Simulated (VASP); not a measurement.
Here is a VASP 6.6.1 calculation.

The input INCAR:

```
SYSTEM = Hf
PREC = Accurate
ENCUT = 500
EDIFF = 1E-6
ISMEAR = -1
SIGMA = 0.05
LREAL = .FALSE.
LASPH = .TRUE.
NELM = 120
ALGO = Normal
ISIF = 2
LWAVE = .FALSE.
LCHARG = .FALSE.
GGA = PS
NBANDS = 17
GGA_COMPAT = .FALSE.
```

KPOINTS

```
Automatic mesh
0
G
  13 13 7
  0 0 0
```

The input POSCAR:

```
Hf
1.0
    3.1966985242      0.0000000000      0.0000000000
   -1.5983492621      2.7684221302      0.0000000000
    0.0000000000      0.0000000000      4.9060660000
Hf
2
Direct
    0.3333333333      0.6666666667      0.2500000000
    0.6666666667      0.3333333333      0.7500000000
```

Potentials or basis: VASP PAW PBE potentials, release 64 (Hf_pv).

The run is started by

```sh
$ cat potpaw_PBE.64/Hf_pv/POTCAR > POTCAR
$ mpirun -np 1 vasp_std > vasp.out
```

**Question.** What does it give for the pressure?

**Answer.** -0.7 GPa.

**Question.** Estimate the band gap on the k mesh.

**Answer.** Zero (bands 10 and 11 overlap by 1.49 eV).

Stress tensor (GPa, compression positive):
```
-1.98  0.00  0.00
 0.00 -1.98  0.00
 0.00  0.00  2.00
```

Caveat: the cell differs from its parent crystal (zz strain of -3 %); the PAW data sets were made with another functional, which shifts forces and pressure a little; spin-orbit coupling is left out, which moves the levels of the heavy elements.

Time and hardware: the PBEsol single point behind this (2 atoms in its input) took 68 s of wall time on one MPI rank of Intel Xeon 8481C. The host was shared with other jobs.
